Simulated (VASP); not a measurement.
# SiAu3 (Fm-3m) in VASP: further runs, part 2 of 2

VASP 6.6.1.

### Step 3. Single point, revPBE

Input file INCAR:

```
ALGO = Normal
EDIFF = 1E-6
ENCUT = 500
GGA = RE
GGA_COMPAT = F
ISIF = 2
ISMEAR = 1
LASPH = T
LCHARG = F
LREAL = F
LWAVE = F
NBANDS = 26
NELM = 120
PREC = Accurate
SIGMA = 0.1
```

Input file KPOINTS:

```
k-points
0
Gamma
  6 6 6
```

Input file POSCAR:

```
SiAu3
1.0
    0.0000000000      3.2857340000      3.2857340000
    3.2857340000      0.0000000000      3.2857340000
    3.2857340000      3.2857340000      0.0000000000
Si Au
1 3
Direct
    0.0000000000      0.0000000000      0.0000000000
    0.2500000000      0.2500000000      0.2500000000
    0.7500000000      0.7500000000      0.7500000000
    0.5000000000      0.5000000000      0.5000000000
```

Potentials or basis: VASP PAW PBE potentials, release 64 (Si, Au).

Run with:

```bash
$ cat potpaw_PBE.64/Si/POTCAR potpaw_PBE.64/Au/POTCAR > POTCAR
$ mpirun -np 1 vasp_std > vasp.out
```

OUTCAR:

```text
EDIFF = 1E-6
   ENCUT = 500
   GGA = RE
   ISIF = 2
   ISMEAR = 1
   LASPH = T
   LREAL = F
   NELM = 120
   PREC = Accurate

 ion  position               nearest neighbor table
   1  0.000  0.000  0.000-   2 2.85   3 2.85   3 2.85   3 2.85   3 2.85   2 2.85   2 2.85   2 2.85
                             4 3.29   4 3.29   4 3.29   4 3.29   4 3.29   4 3.29
   2  0.250  0.250  0.250-   1 2.85   4 2.85   1 2.85   1 2.85   1 2.85   4 2.85   4 2.85   4 2.85
                             3 3.29   3 3.29   3 3.29   3 3.29   3 3.29   3 3.29
[... 658 lines left out ...]
  Direction    XX          YY          ZZ          XY          YZ          ZX
  --------------------------------------------------------------------------------------
  -------------------------------------------------------------------------------------
  Total        0.4596594      0.4596594      0.4596594      0.0000000     -0.0000000      0.0000000
  in kB       10.3805300     10.3805300     10.3805300      0.0000000     -0.0000000      0.0000000
  external PRESSURE =      10.3805300 kB  Pullay stress =       0.0000000 kB

 VOLUME and BASIS-vectors are now :
 -----------------------------------------------------------------------------
  energy-cutoff  :      500.00
  volume of cell :       70.95
      direct lattice vectors                 reciprocal lattice vectors
     0.000000000  3.285734000  3.285734000    -0.152173000  0.152173000  0.152173000
     3.285734000  0.000000000  3.285734000     0.152173000 -0.152173000  0.152173000
     3.285734000  3.285734000  0.000000000     0.152173000  0.152173000 -0.152173000

 POSITION                                       TOTAL-FORCE (eV/Angst)
 -----------------------------------------------------------------------------------
      0.00000      0.00000      0.00000        -0.000000     -0.000000     -0.000000
      1.64287      1.64287      1.64287        -0.000000      0.000000     -0.000000
      4.92860      4.92860      4.92860         0.000000      0.000000      0.000000
      3.28573      3.28573      3.28573        -0.000000     -0.000000      0.000000
 -----------------------------------------------------------------------------------
    total drift:                                0.000000      0.000000      0.000000

  FREE ENERGIE OF THE ION-ELECTRON SYSTEM (eV)
  ---------------------------------------------------
  free  energy   TOTEN  =       -12.7327774684 eV

  energy  without entropy=      -12.7298381340  energy(sigma->0) =      -12.73179769
```

OSZICAR:

```text
N       E                     dE             d eps       ncg     rms          rms(c)
DAV:   1     0.197082875270E+03    0.19708E+03   -0.17471E+04   832   0.126E+03
DAV:   2    -0.869689204491E+01   -0.20578E+03   -0.19662E+03   910   0.274E+02
DAV:   3    -0.138745629439E+02   -0.51777E+01   -0.51159E+01   974   0.412E+01
DAV:   4    -0.139110068755E+02   -0.36444E-01   -0.36399E-01   936   0.369E+00
DAV:   5    -0.139112958120E+02   -0.28894E-03   -0.28893E-03   940   0.360E-01    0.138E+01
DAV:   6    -0.127825572588E+02    0.11287E+01   -0.35314E+00   888   0.146E+01    0.988E+00
DAV:   7    -0.127484215320E+02    0.34136E-01   -0.99131E-02   878   0.199E+00    0.539E+00
DAV:   8    -0.127334312300E+02    0.14990E-01   -0.28459E-02   860   0.905E-01    0.340E-01
DAV:   9    -0.127328659317E+02    0.56530E-03   -0.15142E-03   886   0.295E-01    0.184E-01
DAV:  10    -0.127327718589E+02    0.94073E-04   -0.64075E-04   878   0.128E-01    0.461E-02
DAV:  11    -0.127327749399E+02   -0.30810E-05   -0.23176E-05   898   0.351E-02    0.198E-02
DAV:  12    -0.127327773312E+02   -0.23914E-05   -0.15615E-06   614   0.105E-02    0.251E-03
DAV:  13    -0.127327774684E+02   -0.13714E-06   -0.22797E-07   466   0.332E-03
   1 F= -.12732777E+02 E0= -.12731798E+02  d E =-.293933E-02
```

stdout:

```text
POSCAR found type information on POSCAR SiAu
 POSCAR found :  2 types and       4 ions
 scaLAPACK will be used
 -----------------------------------------------------------------------------
|                                                                             |
|                                                                             |
|     You enforced a specific xc type in the INCAR file but a different       |
|     I HOPE YOU KNOW WHAT YOU ARE DOING!                                     |
|                                                                             |
 -----------------------------------------------------------------------------

 LDA part: xc-table for (Slater+PW92), standard interpolation
 POSCAR, INCAR and KPOINTS ok, starting setup
 FFT: planning ... GRIDC
 FFT: planning ... GRID_SOFT
 FFT: planning ... GRID
 WAVECAR not read
 entering main loop
```

Wall time 27 s (1 thread of Intel Xeon 8481C, shared host); peak memory 0.21 GiB.

Results:

```
Free energy            : -12.7328 eV
Pressure               : 1.0 GPa
Band gap on the k mesh : zero (an odd number of electrons rules out a gap without spin polarisation)
```

Caveat: the PAW data sets were made with another functional, which shifts forces and pressure a little; spin-orbit coupling is left out, which moves the levels of the heavy elements.

### Step 4. Single point, PBEsol

INCAR: that of step 3 with these lines changed.

```diff
@@ -3,3 +3,3 @@
 ENCUT = 500
-GGA = RE
+GGA = PS
 GGA_COMPAT = F
```

KPOINTS is that of step 3.

POSCAR is that of step 3.

Potentials or basis: VASP PAW PBE potentials, release 64 (Si, Au).

Run with:

```bash
$ cat potpaw_PBE.64/Si/POTCAR potpaw_PBE.64/Au/POTCAR > POTCAR
$ mpirun -np 1 vasp_std > vasp.out
```

OUTCAR:

```text
EDIFF = 1E-6
   ENCUT = 500
   GGA = PS
   ISIF = 2
   ISMEAR = 1
   LASPH = T
   LREAL = F
   NELM = 120
   PREC = Accurate

 ion  position               nearest neighbor table
   1  0.000  0.000  0.000-   2 2.85   3 2.85   3 2.85   3 2.85   3 2.85   2 2.85   2 2.85   2 2.85
                             4 3.29   4 3.29   4 3.29   4 3.29   4 3.29   4 3.29
   2  0.250  0.250  0.250-   1 2.85   4 2.85   1 2.85   1 2.85   1 2.85   4 2.85   4 2.85   4 2.85
                             3 3.29   3 3.29   3 3.29   3 3.29   3 3.29   3 3.29
[... 658 lines left out ...]
  Direction    XX          YY          ZZ          XY          YZ          ZX
  --------------------------------------------------------------------------------------
  -------------------------------------------------------------------------------------
  Total       -3.3123327     -3.3123327     -3.3123327      0.0000000      0.0000000     -0.0000000
  in kB      -74.8027104    -74.8027104    -74.8027104      0.0000000      0.0000000     -0.0000000
  external PRESSURE =     -74.8027104 kB  Pullay stress =       0.0000000 kB

 VOLUME and BASIS-vectors are now :
 -----------------------------------------------------------------------------
  energy-cutoff  :      500.00
  volume of cell :       70.95
      direct lattice vectors                 reciprocal lattice vectors
     0.000000000  3.285734000  3.285734000    -0.152173000  0.152173000  0.152173000
     3.285734000  0.000000000  3.285734000     0.152173000 -0.152173000  0.152173000
     3.285734000  3.285734000  0.000000000     0.152173000  0.152173000 -0.152173000

 POSITION                                       TOTAL-FORCE (eV/Angst)
 -----------------------------------------------------------------------------------
      0.00000      0.00000      0.00000        -0.000000      0.000000     -0.000000
      1.64287      1.64287      1.64287         0.000000      0.000000      0.000000
      4.92860      4.92860      4.92860        -0.000000     -0.000000     -0.000000
      3.28573      3.28573      3.28573        -0.000000      0.000000     -0.000000
 -----------------------------------------------------------------------------------
    total drift:                                0.000000      0.000000      0.000000

  FREE ENERGIE OF THE ION-ELECTRON SYSTEM (eV)
  ---------------------------------------------------
  free  energy   TOTEN  =       -16.9157962382 eV

  energy  without entropy=      -16.9126061746  energy(sigma->0) =      -16.91473288
```

Run time: 16 s. Hardware: 1 thread of Intel Xeon 8481C, shared host; peak memory 0.21 GiB.

Results:

| Item | Value |
| --- | --- |
| Free energy | -16.9158 eV |
| Pressure | -7.5 GPa |
| Band gap on the k mesh | zero (an odd number of electrons rules out a gap without spin polarisation) |

Levels at points of the mesh, in eV from the Fermi level:
| k point | band 16 | band 17 | band 18 | band 19 | band 20 | band 21 |
| --- | --- | --- | --- | --- | --- | --- |
| (0.00, 0.00, 0.00) | -3.41 | -2.28 | 1.44 | 1.44 | 1.44 | 2.02 |
| (0.50, 0.00, 0.00) | -3.37 | -2.94 | -0.91 | 1.35 | 1.35 | 2.46 |
| (0.50, 0.50, 0.00) | -3.09 | -2.95 | -2.91 | -2.91 | 0.03 | 0.73 |

Caveat: the cell stands under tension; the PAW data sets were made with another functional, which shifts forces and pressure a little; spin-orbit coupling is left out, which moves the levels of the heavy elements.

### Step 5. Single point, RPBE

Input file INCAR:

```
SYSTEM = SiAu3
ALGO = Normal ; EDIFF = 1E-6
ENCUT = 500 ; GGA = RP
GGA_COMPAT = .False. ; ISIF = 2
ISMEAR = 1 ; LASPH = .True.
LCHARG = .False. ; LREAL = .False.
LWAVE = .False. ; NBANDS = 26
NELM = 120 ; PREC = Accurate
SIGMA = 0.1
```

Input file KPOINTS:

```
k-points
0
Gamma
  6 6 6
  0 0 0
```

POSCAR is that of step 4.

Run with:

```bash
$ cat potpaw_PBE.64/Si/POTCAR potpaw_PBE.64/Au/POTCAR > POTCAR
$ mpirun -np 1 vasp_std > vasp.out
```

Wall time 25 s (1 thread of Intel Xeon 8481C, shared host); peak memory 0.21 GiB.

Results (log left out):

```
Free energy            : -12.3554 eV
Pressure               : 1.8 GPa
Band gap on the k mesh : zero (an odd number of electrons rules out a gap without spin polarisation)
```

Levels at points of the mesh, in eV from the Fermi level:
```
           k point  band 16  band 17  band 18  band 19  band 20  band 21
(0.00, 0.00, 0.00)    -3.46    -2.23     1.41     1.41     1.41     2.13
(0.50, 0.00, 0.00)    -3.40    -2.97    -0.87     1.31     1.31     2.52
(0.50, 0.50, 0.00)    -3.12    -2.97    -2.88    -2.88     0.05     0.76
```

Caveat: the PAW data sets were made with another functional, which shifts forces and pressure a little; spin-orbit coupling is left out, which moves the levels of the heavy elements.

### Step 6. Overview

| level | potentials or basis | gap on the mesh (eV) | pressure (GPa) |
| --- | --- | --- | --- |
| LDA | VASP PAW LDA potentials, release 64 (Si, Au) | none | -10.1 |
| revPBE | VASP PAW PBE potentials, release 64 (Si, Au) | none | 1.0 |
| PBEsol | VASP PAW PBE potentials, release 64 (Si, Au) | none | -7.5 |
| RPBE | VASP PAW PBE potentials, release 64 (Si, Au) | none | 1.8 |

Alike in all rows: task single point; no spin polarisation; cell as given; k mesh 6 × 6 × 6; cutoff (eV) 500; smearing methfessel-paxton 0.1 eV.

Caveats: spin-orbit coupling is left out, which moves the levels of the heavy elements; the PAW data sets were made with another functional, which shifts forces and pressure a little (at least some runs); the cell stands under tension (at least some runs).

Absolute energies hang on the potentials; compare differences alone.
